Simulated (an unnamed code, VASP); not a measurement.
## MoSeS in VASP and in the unnamed code

Contents of INCAR:

```
  ALGO = Normal
  DIPOL = 0.5 0.5 0.358
  EDIFF = 1E-6
  ENCUT = 400
  GGA = PS
  GGA_COMPAT = F
  IDIPOL = 3
  ISIF = 2
  ISMEAR = 0
  IVDW = 13
  LASPH = T
  LCHARG = F
  LDIPOL = T
  LREAL = F
  LWAVE = F
  NBANDS = 20
  NELM = 120
  NELMDL = -8
  PREC = Accurate
  SIGMA = 0.04
```

The input KPOINTS:

```
k-points
0
Gamma
  12 12 1
```

POSCAR

```
MoSeS
1.0
    3.1854282926      0.0000000000      0.0000000000
   -1.5927141463      2.7586618233      0.0000000000
    0.0000000000      0.0000000000     25.9800000000
S Mo Se
1 1 1
Direct
    0.6666666667      0.3333333333      0.2965178379
    0.3333333333      0.6666666667      0.3553343179
    0.6666666667      0.3333333333      0.4206985226
```

Input for the unnamed code:

```yaml
crystal:
  lattice:
    - [3.1854282926, 0.0, 0.0]
    - [-1.5927141463, 2.7586618233, 0.0]
    - [0.0, 0.0, 25.98]
  atoms:
    - { symbol: S, position: [0.6666666667, 0.3333333333, 0.2965178379] }
    - { symbol: Mo, position: [0.3333333333, 0.6666666667, 0.3553343179] }
    - { symbol: Se, position: [0.6666666667, 0.3333333333, 0.4206985226] }
basis:
  ecutwfc: 420
kpoints:
  mp_grid: { grid: [12, 12, 1] }
hamiltonian:
  xc: pbesol
  dispersion: d4
  pseudopotentials: { kind: paw, paw: { folder: soft_1 } }
scf:
  occupations: { method: gaussian, width: 0.04 }
  n_extra_bands: 7
  max_iter: 160
output:
  forces: true
  eigenvalues: true
  write_density: true
  write_potential: true
  elf: true
  volumetric_format: npy
efield:
  axis: 3
  dipole_correction: true
```

Alike in both runs: task single point; functional PBEsol; dispersion D4; k mesh 12 × 12 × 1; occupations gaussian, width 0.04 eV; no spin polarisation.

|  | VASP | unnamed code |
| --- | --- | --- |
| version | VASP 6.6.1 | unnamed code |
| potentials or method | VASP PAW PBE potentials, release 64 (S, Mo_sv, Se), cutoff 400 eV | scalar-relativistic, plane waves, PAW |
| valence electrons in the cell | 26 | 36 |

VASP gave:

```
gap on the k mesh at the Fermi level (eV) : 1.74
least direct gap on the mesh (eV)         : 1.76
rms of the force components (eV/Å)        : 0.044
```

Question: Estimate the unnamed code's values.

Answer: gap on the k mesh at the Fermi level (eV): 1.74; least direct gap on the mesh (eV): 1.76; rms of the force components (eV/Å): 0.022.

VASP's potentials were made for PBE, not for PBEsol, and the unnamed code warns of the same on its side. Atom by atom the forces differ by 0.022 eV/Å (rms over components). VASP's potentials hold 26 valence electrons a cell and the unnamed code's 36, so a difference there can come from the potentials and not from the codes. The unnamed code's warnings: xc potential rough in thin density.

Cost of the runs:

|  | VASP | unnamed code |
| --- | --- | --- |
| wall time | not given | 5.5 s |
| run on | 1 core | 2 threads |
| processor | AMD EPYC 7R13 | Intel Xeon Platinum 8488C (Sapphire Rapids) |
| launch command | `mpirun -np 1 vasp_std > vasp.out` | `dft run input.yaml --threads 2 --pin off --max-ram 5120MiB --backend cpu --events-out ev --progress --plain --runs-dir out` |

Each run was timed once on a host shared with other jobs, which can slow it. A time includes anything else that the run computed. The unnamed code was a development build. These times show the scale of the cost.
